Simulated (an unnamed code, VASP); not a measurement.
**Sn: VASP beside the unnamed code**

```xyz
2
Lattice="-2.9643 2.9643 1.5355 2.9643 -2.9643 1.5355 2.9643 2.9643 -1.5355" Properties=species:S:1:pos:R:3 pbc="T T T"
Sn    0.0000    2.9643    0.7678
Sn    0.0000    0.0000    0.0000
```

Change from the starting cell: strain +0.000 along x and y, -0.050 along z, atoms carried along.

Alike in both runs: task single point; functional PBE; k mesh 22 × 22 × 22; occupations gaussian, width 0.15 eV; no spin polarisation.

|  | VASP | unnamed code |
| --- | --- | --- |
| version | VASP 6.6.1 | unnamed code |
| potentials or method | VASP PAW PBE potentials, release 64 (Sn_d) | scalar-relativistic, plane waves, PAW |
| plane-wave cutoff (eV) | 520 | 420 |
| valence electrons in the cell | 28 | 28 |

```tsv
	VASP	unnamed code	unnamed code less VASP
gap on the k mesh at the Fermi level (eV)	none	none	-
pressure (GPa)	2.8	2.9	+0.08
traceless stress, the component that is largest in VASP (GPa)	2.25	2.26	+0.004
```

A gap of «none» marks a metal or a gap that the smearing closes. The functional is the same, so the differences come from potentials, cutoffs and numerics.

How long it took:

|  | VASP | unnamed code |
| --- | --- | --- |
| wall time | not given | 19 s |
| run on | 1 core | 2 threads |
| processor | Intel Xeon Platinum 8559C (Emerald Rapids) | Intel Xeon Platinum 8375C (Ice Lake) |
| launch command | `mpirun -np 1 vasp_std > vasp.out` | `dft run input.yaml --threads 2 --pin off --max-ram 5120MiB --backend cpu --events-out ev --progress --plain --runs-dir out` |

Each time is that of a single run on a host shared with other jobs, which can slow it. A run may also have computed things that aren't shown. The unnamed code was a development build.
